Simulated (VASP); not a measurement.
The system is CoPtO2.

```
Co Pt O
1.0
     1.41227    0.81537    5.93939
    -1.41227    0.81537    5.93939
     0.00000   -1.63075    5.93939
Co Pt O
1 1 2
Direct
  0.50000 0.50000 0.50000
  0.00000 0.00000 0.00000
  0.88776 0.88776 0.88776
  0.11224 0.11224 0.11224
```

```yaml
Program: VASP 6.6.1
Task: relaxation of cell and atoms
Functional: PBE
Potentials_or_basis: VASP PAW PBE potentials, release 64 (Co, Pt, O)
Cutoff: 600 eV
k_mesh: 14 × 14 × 14
Occupations: gaussian, width 0.05 eV
Spin: no spin polarisation
```

At the start: pressure 6.2 GPa; volume 10.26 Å³/atom.

Where does the relaxation end?

Over 7 steps the energy falls by 4.9 meV/atom and the volume is 10.52 Å³/atom (+2.6 %); space group R-3m (No. 166, to 0.1 Å) before and after.

The path:
```tsv
step	energy change (eV)	largest force (eV/Å)	pressure (GPa)	volume (Å³)
1	0.0000	0.0764	6.22	41.04
2	0.0153	0.0929	-7.41	43.45
3	-0.0191	0.0010	-0.05	42.04
4	-0.0191	0.0018	0.12	42.02
5	-0.0196	0.0531	0.13	42.06
6	-0.0196	0.0459	0.09	42.06
7	-0.0197	0.0042	-0.02	42.09
```

Final structure:
```xyz
4
Lattice="1.4261 0.8233 5.9753 -1.4261 0.8233 5.9753 0.0000 -1.6467 5.9753" Properties=species:S:1:pos:R:3 pbc="T T T"
Co    0.0000    0.0000    8.9630
Pt    0.0000   -1.6467    5.9753
O     0.0000    0.0000   15.9136
O     0.0000    0.0000    2.0123
```

Caveat: an odd number of electrons without spin polarisation forces a metal; a magnetic or distorted state may lie lower; the run has no spin polarisation.

Run time: the PBE cell relaxation behind this (4 atoms in its input) needed 28 min (wall time) on one MPI rank of Intel Xeon 6975P-C (Granite Rapids). The command was `mpirun -np 1 vasp_std > vasp.out`. The host was shared with other jobs.
